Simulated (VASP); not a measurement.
# CuSb2 in VASP: further runs

Aim: see how the results for CuSb2 move with the level of theory and the settings. Levels: PBE, r2SCAN. Tasks: single point.

All numbers are computed with VASP 6.6.1; they aren't measurements. Logs are shortened: lines on timing, memory, paths and dates and some standing lists are left out, and cuts for length are marked.

## 1. The cell of the first run

Symmetry: C2/m, No. 12, monoclinic system. Conventional cell: a = 6.984 Å, b = 4.032 Å, c = 4.961 Å, α = 90.00°, β = 91.72°, γ = 90.00°. Within 3.5 Å of Cu (site symmetry 2/m) lie 6 Sb at 2.64 to 2.69 Å. Within 3.5 Å of Sb (site symmetry m) lie 3 Cu at 2.64 to 2.69 Å and 6 Sb at 3.31 to 3.49 Å.

## 2. Single point, PBE

INCAR reads:

```
PREC = Accurate
ENCUT = 520
EDIFF = 1E-6
ISMEAR = 0
SIGMA = 0.05
LREAL = False
LASPH = True
NELM = 100
ALGO = Normal
ISIF = 2
LWAVE = False
LCHARG = False
GGA = PE
NBANDS = 18
```

KPOINTS reads:

```
regular mesh
0
Gamma
  10 10 8
```

POSCAR reads:

```
CuSb2
1.0
    4.0319689635      0.0000000000      0.0000000000
   -2.0159844818      3.4917875497      0.0523768132
    0.0000000000      0.0744087623      4.9605841529
Cu Sb
1 2
Direct
    0.0000000000      0.0000000000      0.0000000000
    0.3333333333      0.6666666667      0.2588614725
    0.6666666667      0.3333333333      0.7411385275
```

Potentials or basis: VASP PAW PBE potentials, release 64 (Cu, Sb).

Started as:

```sh
$ cat potpaw_PBE.64/Cu/POTCAR potpaw_PBE.64/Sb/POTCAR > POTCAR
$ mpirun -np 1 vasp_std > vasp.out
```

OUTCAR:

```text
PREC = Accurate
   ENCUT = 520
   EDIFF = 1E-6
   ISMEAR = 0
   LREAL = False
   LASPH = True
   NELM = 100
   ISIF = 2
   GGA = PE

 ion  position               nearest neighbor table
   1  0.000  0.000  0.000-   2 2.64   3 2.64   3 2.64   2 2.64   3 2.69   2 2.69
   2  0.333  0.667  0.259-   1 2.64   1 2.64   1 2.69   3 3.31   3 3.31   3 3.39   3 3.41   3 3.49
                             3 3.49
   3  0.667  0.333  0.741-   1 2.64   1 2.64   1 2.69   2 3.31   2 3.31   2 3.39   2 3.41   2 3.49
                             2 3.49

  LATTYP: Found a base centered monoclinic cell.
 ALAT       =     6.9843607074
 B/A-ratio  =     0.5772853282
 C/A-ratio  =     0.7103215878
 COS(beta)  =    -0.0299932515

  Lattice vectors:

 A1 = (  -2.0159844817,  -3.4917875497,  -0.0523768132)
 A2 = (   2.0159844818,  -3.4917875497,  -0.0523768132)
 A3 = (   0.0000000000,   0.0744087623,   4.9605841529)

Analysis of symmetry for initial positions (statically):
=====================================================================
 Subroutine PRICEL returns:
 Original cell was already a primitive cell.

 Routine SETGRP: Setting up the symmetry group for a
 base centered monoclinic supercell.

 Subroutine GETGRP returns: Found  4 space group operations
 (whereof  4 operations were pure point group operations)
 out of a pool of  4 trial point group operations.

The static configuration has the point symmetry C_2h.

Analysis of symmetry for dynamics (positions and initial velocities):
=====================================================================
 Subroutine PRICEL returns:
 Original cell was already a primitive cell.

 Routine SETGRP: Setting up the symmetry group for a
 base centered monoclinic supercell.

 Subroutine GETGRP returns: Found  4 space group operations
 (whereof  4 operations were pure point group operations)
 out of a pool of  4 trial point group operations.

The dynamic configuration has the point symmetry C_2h.

 Subroutine INISYM returns: Found  4 space group operations
 (whereof  4 operations are pure point group operations),
 and found     1 'primitive' translations

----------------------------------------------------------------------------------------

                                     Primitive cell

  volume of cell :      69.8233

  direct lattice vectors                    reciprocal lattice vectors
     4.031968963  0.000000000  0.000000000     0.248017782  0.143225359 -0.002148380
    -2.015984482  3.491787550  0.052376813     0.000000000  0.286450718 -0.004296761
     0.000000000  0.074408762  4.960584153     0.000000000 -0.003024518  0.201634529

  length of vectors
     4.031968963  4.032309147  4.961142187     0.286410438  0.286482942  0.201657212

  position of ions in fractional coordinates (direct lattice)
     0.000000000  0.000000000  0.000000000
     0.333333333  0.666666667  0.258861473
     0.666666667  0.333333333  0.741138527

  ion indices of the primitive-cell ions
   primitive index   ion index
                 1           1
                 2           2
                 3           3

----------------------------------------------------------------------------------------

 KPOINTS: regular mesh

Automatic generation of k-mesh.
 Grid dimensions read from file:
 generate k-points for:   10   10    8

 Generating k-lattice:

  Cartesian coordinates                     Fractional coordinates (reciprocal lattice)
     0.024801778  0.014322536 -0.000214838     0.100000000 -0.000000000  0.000000000
     0.000000000  0.028645072 -0.000429676     0.000000000  0.100000000 -0.000000000
     0.000000000 -0.000378065  0.025204316     0.000000000  0.000000000  0.125000000

  Length of vectors
     0.028641044  0.028648294  0.025207151

  Shift w.r.t. Gamma in fractional coordinates (k-lattice)
     0.000000000  0.000000000  0.000000000

 Subroutine IBZKPT returns following result:
 ===========================================

 Found    227 irreducible k-points:

 Following reciprocal coordinates:
            Coordinates               Weight
  0.000000  0.000000  0.000000      1.000000
  0.100000 -0.000000  0.000000      4.000000
  0.200000 -0.000000  0.000000      4.000000
  0.300000 -0.000000  0.000000      4.000000
  0.400000 -0.000000  0.000000      4.000000
  0.500000 -0.000000  0.000000      2.000000
[... 16 lines left out ...]
  0.000000  0.300000  0.000000      2.000000
  0.100000  0.300000  0.000000      4.000000
 [... further k-points ...]
   k-points           NKPTS =    227   k-points in BZ     NKDIM =    227   number of bands    NBANDS=     18
   number of dos      NEDOS =    301   number of ions     NIONS =      3
   total plane-waves  NPLWV =  36000
   dimension x,y,z NGX =    30 NGY =   30 NGZ =   40
   dimension x,y,z NGXF=    60 NGYF=   60 NGZF=   80
   ions per type =               1   2
   NGX,Y,Z   is equivalent  to a cutoff of  12.37, 12.37, 13.40 a.u.
   NGXF,Y,Z  is equivalent  to a cutoff of  24.74, 24.74, 26.81 a.u.
 SYSTEM =  unknown system
   PREC   = accura    normal or accurate (medium, high low for compatibility)
   ISTART =      0    job   : 0-new  1-cont  2-samecut
   ICHARG =      2    charge: 1-file 2-atom 10-const
   ISPIN  =      1    spin polarized calculation?
   LNONCOLLINEAR =      F non collinear calculations
   LSORBIT =      F    spin-orbit coupling
   LASPH  =      T    aspherical Exc in radial PAW
   ENCUT  =  520.0 eV  38.22 Ry    6.18 a.u.   7.50  7.50  9.22*2*pi/ulx,y,z
   NELM   =    100;   NELMIN=  2; NELMDL= -5     # of ELM steps
   EDIFF  = 0.1E-05   stopping-criterion for ELM
   LREAL  =      F    real-space projection
   EDIFFG = 0.1E-04   stopping-criterion for IOM
   NSW    =      0    number of steps for IOM
   IBRION =     -1    ionic relax: 0-MD 1-quasi-New 2-CG
   NFREE  =      0    steps in history (QN), initial steepest desc. (CG)
   ISIF   =      2    stress and relaxation
   ISYM   =      2    0-nonsym 1-usesym 2-fastsym
   POTIM  = 0.5000    time-step for ionic-motion
   TEBEG  =    0.0;   TEEND  =   0.0 temperature during run
   PSTRESS=    0.0 pullay stress
   NELECT =      21.0000    total number of electrons
   NUPDOWN=      -1.0000    fix difference up-down
   EMIN   =  10.00;   EMAX   =-10.00  energy-range for DOS
   EFERMI =   0.00;   METHOD = LEGACY
   ISMEAR =     0;   SIGMA  =   0.05  broadening in eV -4-tet -1-fermi 0-gaus
   EFERMI_NEDOS =   21; number of points for ismear=-14 and -15
   IALGO  =     38    algorithm
   IMIX   =      4    mixing-type and parameters
     AMIX     =   0.40;   BMIX     =  1.00
     AMIX_MAG =   1.60;   BMIX_MAG =  1.00
  volume/ion in A,a.u.               =      23.27       157.06
  Fermi-wavevector in a.u.,A,eV,Ry     =   1.096852  2.072749 16.368946  1.203084
  Thomas-Fermi vector in A             =   2.233201
   LORBIT       =      0    0 simple, 1 ext, 2 COOP (PROOUT), +10 PAW based schemes
   GGA     = PE    functional components
   LHFCALC =     F    Hartree Fock is set to
   AEXX    =    0.0000 exact exchange contribution
   IVDW    =     0    specifies the selected vdW correction
   LEPSILON=     F    determine dielectric tensor
   LRPA    =     F    only Hartree local field effects (RPA)
 non-spin polarized calculation
 Gauss-broadening in eV      SIGMA  =   0.05
  energy-cutoff  :      520.00
  volume of cell :       69.82
 maximum number of plane-waves:      1902
 NGX is ok and might be reduce to    30
   NGX = 15   NGY = 15   NGZ = 19

 number of electron      21.0000023 magnetization

 Free energy of the ion-electron system (eV)
  ---------------------------------------------------
  ext. energy  EPLUGINS =         0.00000000
  ---------------------------------------------------
  free energy    TOTEN  =       -11.73066657 eV

  energy without entropy =      -11.72880719  energy(sigma->0) =      -11.72973688

 E-fermi :   7.4482     XC(G=0): -10.2964

 val. band max:        7.4462397073   @ k =   0.1000  -0.0000   0.2500
 cond. band min:       7.4552634641   @ k =   0.2000   0.1000   0.1250
 fundamental gap:      0.0090237568
 Fermi energy:         7.4481997561

 k-point     1 :       0.0000    0.0000    0.0000
  band No.  band energies     occupation
      1      -4.6574      2.00000
      2       0.0392      2.00000
      3       2.3586      2.00000
      4       3.3309      2.00000
      5       3.3656      2.00000
      6       4.0458      2.00000
[... 10 lines left out ...]
     17      14.4348      0.00000
     18      16.7502      0.00000

 k-point     2 :       0.1000   -0.0000    0.0000
  band No.  band energies     occupation
      1      -4.5437      2.00000
      2       0.0032      2.00000
      3       2.4726      2.00000
      4       3.3715      2.00000
      5       3.3953      2.00000
      6       4.0347      2.00000
[... 10 lines left out ...]
     17      14.2492      0.00000
     18      15.8261      0.00000

 k-point     3 :       0.2000   -0.0000    0.0000
  band No.  band energies     occupation
      1      -4.2077      2.00000
      2      -0.1351      2.00000
      3       2.7948      2.00000
      4       3.4627      2.00000
      5       3.4889      2.00000
      6       4.0050      2.00000
[... 10 lines left out ...]
     17      14.7786      0.00000
     18      15.2735      0.00000

 k-point     4 :       0.3000   -0.0000    0.0000
  band No.  band energies     occupation
      1      -3.6696      2.00000
      2      -0.4596      2.00000
      3       3.2294      2.00000
      4       3.3876      2.00000
      5       3.5760      2.00000
      6       3.9470      2.00000
[... 375 lines left out ...]
      4       3.4608      2.00000
      5       3.5785      2.00000
      6       3.6702      2.00000
[... 10 lines left out ...]
     17      15.9810      0.00000
     18      17.0197      0.00000

 k-point    23 :       0.0000    0.3000    0.0000
  band No.  band energies     occupation
      1      -3.6719      2.00000
      2      -0.4790      2.00000
      3       3.2261      2.00000
      4       3.4236      2.00000
      5       3.5282      2.00000
      6       3.9453      2.00000
[... 10 lines left out ...]
     17      14.4481      0.00000
     18      15.3938      0.00000

 k-point    24 :       0.1000    0.3000    0.0000
  band No.  band energies     occupation
      1      -3.2657      2.00000
      2      -0.7561      2.00000
      3       3.1241      2.00000
      4       3.4865      2.00000
      5       3.6405      2.00000
      6       3.8424      2.00000
[... 10 lines left out ...]
     17      15.2433      0.00000
     18      15.6466      0.00000

 [... further k-points ...]
[... 5 lines left out ...]
  --------------------------------------------------------------------------------------
  -------------------------------------------------------------------------------------
  Total        0.3972952     -0.2426632     -0.0445106      0.0000000     -0.4469981      0.0000000
  in kB        9.1164100     -5.5681939     -1.0213474      0.0000000    -10.2569004      0.0000000
  external PRESSURE =       0.8422895 kB  Pullay stress =       0.0000000 kB

 VOLUME and BASIS-vectors are now :
 -----------------------------------------------------------------------------
  energy-cutoff  :      520.00
  volume of cell :       69.82
      direct lattice vectors                 reciprocal lattice vectors
     4.031968963  0.000000000  0.000000000     0.248017782  0.143225359 -0.002148380
    -2.015984482  3.491787550  0.052376813     0.000000000  0.286450718 -0.004296761
     0.000000000  0.074408762  4.960584153     0.000000000 -0.003024518  0.201634529

 POSITION                                       TOTAL-FORCE (eV/Angst)
 -----------------------------------------------------------------------------------
      0.00000      0.00000      0.00000        -0.000000      0.000000      0.000000
     -0.00000      2.34712      1.31902         0.000000     -0.108674      0.033330
      2.01598      1.21908      3.69394        -0.000000      0.108674     -0.033330
 -----------------------------------------------------------------------------------
    total drift:                                0.000000      0.000000      0.000000

  FREE ENERGIE OF THE ION-ELECTRON SYSTEM (eV)
  ---------------------------------------------------
  free  energy   TOTEN  =       -11.7306665699 eV

  energy  without entropy=      -11.7288071884  energy(sigma->0) =      -11.72973688
```

Wall time 4.1 min (1 thread of Oxide Virtual Turin-like, shared host); peak memory 0.37 GiB.

Results:

```yaml
Free_energy: -11.7307 eV
Pressure: 0.1 GPa
Largest_force: 0.114 eV/Å
```

Forces in eV/Å, atoms in the order of the input:
```
Cu   0.000  0.000  0.000
Sb   0.000 -0.109  0.033
Sb   0.000  0.109 -0.033
```

Caveat: spin-orbit coupling is left out, which moves the levels of the heavy elements.

## 3. Single point, r2SCAN

POSCAR reads:

```
CuSb2
1.0
    4.0319689635      0.0000000000      0.0000000000
   -2.0159844818      3.4917875497      0.0000000000
    0.0000000000      0.0000000000      4.9605841529
Cu Sb
1 2
Direct
    0.0000000000      0.0000000000      0.0000000000
    0.3333333333      0.6666666667      0.2588614725
    0.6666666667      0.3333333333      0.7411385275
```

INCAR.step1 reads:

```
SYSTEM = CuSb2
ALGO     = Normal         ! electronic algorithm
EDIFF    = 1E-4           ! SCF threshold, eV
ENCUT    = 520            ! plane-wave cutoff, eV
GGA      = PE             ! functional
ISMEAR   = 0              ! smearing method
LASPH    = .TRUE.         ! aspherical terms in the spheres
LCHARG   = .FALSE.        ! write CHGCAR
LREAL    = .FALSE.        ! projectors in reciprocal space
LWAVE    = .TRUE.         ! write WAVECAR
NBANDS   = 18             ! bands
NELM     = 60             ! most SCF steps
PREC     = Accurate       ! precision mode
SIGMA    = 0.05           ! smearing width, eV
```

INCAR.step2 reads:

```
SYSTEM = CuSb2
ALGO     = Normal         ! electronic algorithm
EDIFF    = 1E-7           ! SCF threshold, eV
ENCUT    = 520            ! plane-wave cutoff, eV
ISIF     = 2              ! what is computed and relaxed
ISMEAR   = 0              ! smearing method
ISTART   = 1            
LASPH    = .TRUE.         ! aspherical terms in the spheres
LCHARG   = .FALSE.        ! write CHGCAR
LMIXTAU  = .TRUE.       
LREAL    = .FALSE.        ! projectors in reciprocal space
LWAVE    = .FALSE.        ! write WAVECAR
METAGGA  = R2SCAN         ! meta-GGA
NBANDS   = 18             ! bands
NELM     = 60             ! most SCF steps
PREC     = Accurate       ! precision mode
SIGMA    = 0.05           ! smearing width, eV
```

KPOINTS reads:

```
k-points
0
G
  10 10 8
  0 0 0
```

Potentials or basis: VASP PAW PBE potentials, release 64 (Cu, Sb).

Started as:

```sh
$ cat potpaw_PBE.64/Cu/POTCAR potpaw_PBE.64/Sb/POTCAR > POTCAR
$ cp INCAR.step1 INCAR
$ mpirun -np 1 vasp_std > vasp.out
$ cp INCAR.step2 INCAR
$ mpirun -np 1 vasp_std > vasp.out
```

OUTCAR:

```text
SYSTEM = CuSb2
   EDIFF = 1E-7
   ENCUT = 520
   ISIF = 2
   ISMEAR = 0
   ISTART = 1
   LASPH = .TRUE.
   LREAL = .FALSE.
   METAGGA = R2SCAN
   NELM = 60
   PREC = Accurate

 ion  position               nearest neighbor table
   1  0.000  0.000  0.000-   2 2.66   3 2.66   3 2.66   2 2.66   3 2.66   2 2.66
   2  0.333  0.667  0.259-   1 2.66   1 2.66   1 2.66   3 3.34   3 3.34   3 3.34   3 3.47   3 3.47
                             3 3.47
   3  0.667  0.333  0.741-   1 2.66   1 2.66   1 2.66   2 3.34   2 3.34   2 3.34   2 3.47   2 3.47
                             2 3.47

  LATTYP: Found a hexagonal cell.
 ALAT       =     4.0319689635
 C/A-ratio  =     1.2303130797

  Lattice vectors:

 A1 = (   4.0319689635,   0.0000000000,   0.0000000000)
 A2 = (  -2.0159844818,   3.4917875497,   0.0000000000)
 A3 = (   0.0000000000,   0.0000000000,   4.9605841529)

Analysis of symmetry for initial positions (statically):
=====================================================================
 Subroutine PRICEL returns:
 Original cell was already a primitive cell.

[... 165 lines left out ...]
  ---------------------------------------------------
  ext. energy  EPLUGINS =         0.00000000
  ---------------------------------------------------
  free energy    TOTEN  =       -61.86333592 eV

  energy without entropy =      -61.86190087  energy(sigma->0) =      -61.86261839

 E-fermi :   7.3190     XC(G=0): -10.8819

 val. band max:        7.3124230574   @ k =   0.2000   0.0000   0.5000
 cond. band min:       7.3298141095   @ k =   0.1000   0.0000   0.0000
 fundamental gap:      0.0173910521
 Fermi energy:         7.3189539768

 k-point     1 :       0.0000    0.0000    0.0000
  band No.  band energies     occupation
      1      -5.3075      2.00000
      2      -0.2818      2.00000
      3       1.9847      2.00000
      4       3.0561      2.00000
      5       3.0562      2.00000
      6       3.7861      2.00000
[... 481 lines left out ...]
      5       3.4007      2.00000
      6       3.8186      2.00000
[... 10 lines left out ...]
     17      15.6621      0.00000
     18      19.3965      0.00000

 [... further k-points ...]
[... 5 lines left out ...]
  --------------------------------------------------------------------------------------
  -------------------------------------------------------------------------------------
  Total       -0.7878765     -0.7878765     -0.7799146      0.0000000      0.0000000     -0.0000000
  in kB      -18.0746925    -18.0746925    -17.8920388      0.0000000      0.0000000     -0.0000000
  external PRESSURE =     -18.0138079 kB  Pullay stress =       0.0000000 kB

 VOLUME and BASIS-vectors are now :
 -----------------------------------------------------------------------------
  energy-cutoff  :      520.00
  volume of cell :       69.84
      direct lattice vectors                 reciprocal lattice vectors
     4.031968963  0.000000000  0.000000000     0.248017782  0.143193133  0.000000000
    -2.015984482  3.491787550  0.000000000     0.000000000  0.286386267  0.000000000
     0.000000000  0.000000000  4.960584153     0.000000000  0.000000000  0.201589162

 POSITION                                       TOTAL-FORCE (eV/Angst)
 -----------------------------------------------------------------------------------
      0.00000      0.00000      0.00000        -0.000000      0.000000      0.000000
     -0.00000      2.32786      1.28410         0.000000     -0.000000     -0.149455
      2.01598      1.16393      3.67648         0.000000      0.000000      0.149455
 -----------------------------------------------------------------------------------
    total drift:                                0.000000      0.000000      0.000000

  FREE ENERGIE OF THE ION-ELECTRON SYSTEM (eV)
  ---------------------------------------------------
  free  energy   TOTEN  =       -61.8633359201 eV

  energy  without entropy=      -61.8619008676  energy(sigma->0) =      -61.86261839
```

OUTCAR.step1:

```text
SYSTEM = CuSb2
   EDIFF = 1E-4
   ENCUT = 520
   GGA = PE
   ISMEAR = 0
[... 733 lines left out ...]
      0.00000      0.00000      0.00000        -0.000000      0.000000      0.000000
     -0.00000      2.32786      1.28410        -0.000000      0.000000      0.023690
      2.01598      1.16393      3.67648         0.000000     -0.000000     -0.023690
 -----------------------------------------------------------------------------------
    total drift:                                0.000000      0.000000      0.000000

  FREE ENERGIE OF THE ION-ELECTRON SYSTEM (eV)
  ---------------------------------------------------
  free  energy   TOTEN  =       -11.7372321878 eV

  energy  without entropy=      -11.7354903150  energy(sigma->0) =      -11.73636125
```

Wall time 10 min (1 thread of Oxide Virtual Turin-like, shared host); peak memory 0.25 GiB.

Results:

```
Free energy   : -61.8633 eV
Pressure      : -1.8 GPa
Largest force : 0.149 eV/Å
```

Forces on the atoms (eV/Å):
```
Cu   0.000  0.000  0.000
Sb   0.000  0.000 -0.149
Sb   0.000  0.000  0.149
```

Caveat: the PAW data sets were made with another functional, which shifts forces and pressure a little; spin-orbit coupling is left out, which moves the levels of the heavy elements.
